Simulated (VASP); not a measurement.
A run of VASP 6.6.1:

The input INCAR:

```
SYSTEM = WSe2
ALGO     = Normal         ! electronic algorithm
DIPOL    = 0.5 0.5 0.284
EDIFF    = 1E-6           ! SCF threshold, eV
ENCUT    = 400            ! plane-wave cutoff, eV
GGA      = PS             ! functional
GGA_COMPAT= .False.      
IDIPOL   = 3            
ISIF     = 2              ! what is computed and relaxed
ISMEAR   = 0              ! smearing method
IVDW     = 13             ! dispersion correction
LASPH    = .True.         ! aspherical terms in the spheres
LCHARG   = .True.         ! write CHGCAR
LDIPOL   = .True.       
LELF     = .True.         ! ELF
LREAL    = .False.        ! projectors in reciprocal space
LVACPOTAV= .True.       
LVHAR    = .True.       
LWAVE    = .False.        ! write WAVECAR
NBANDS   = 20             ! bands
NELM     = 120            ! most SCF steps
NELMDL   = -8           
PREC     = Accurate       ! precision mode
SIGMA    = 0.03           ! smearing width, eV
```

Contents of KPOINTS:

```
k-points
0
Gamma
  12 12 1
  0 0 0
```

POSCAR

```
WSe2
1.0
    3.2499136865      0.0000000000      0.0000000000
   -1.6249568432      2.8145078126      0.0000000000
    0.0000000000      0.0000000000     30.5199999966
Se W
2 1
Direct
    0.6666666667      0.3333333333      0.2294236835
    0.6666666667      0.3333333333      0.3393836560
    0.3333333333      0.6666666667      0.2844036698
```

Potentials or basis: VASP PAW PBE potentials, release 64 (Se, W_sv).

Run with:

```sh
$ cat potpaw_PBE.64/Se/POTCAR potpaw_PBE.64/W_sv/POTCAR > POTCAR
$ mpirun -np 1 vasp_std > vasp.out
```

Hardware: 1 thread of Intel(R) Xeon(R) Processor (Emerald Rapids), on a shared host.

Question: How long does it take, and how much memory?

Answer: Wall time 2.4 min on 1 thread of Intel(R) Xeon(R) Processor (Emerald Rapids), on a shared host, peak memory 0.36 GiB. Counts: scf iterations 26, k points 19.
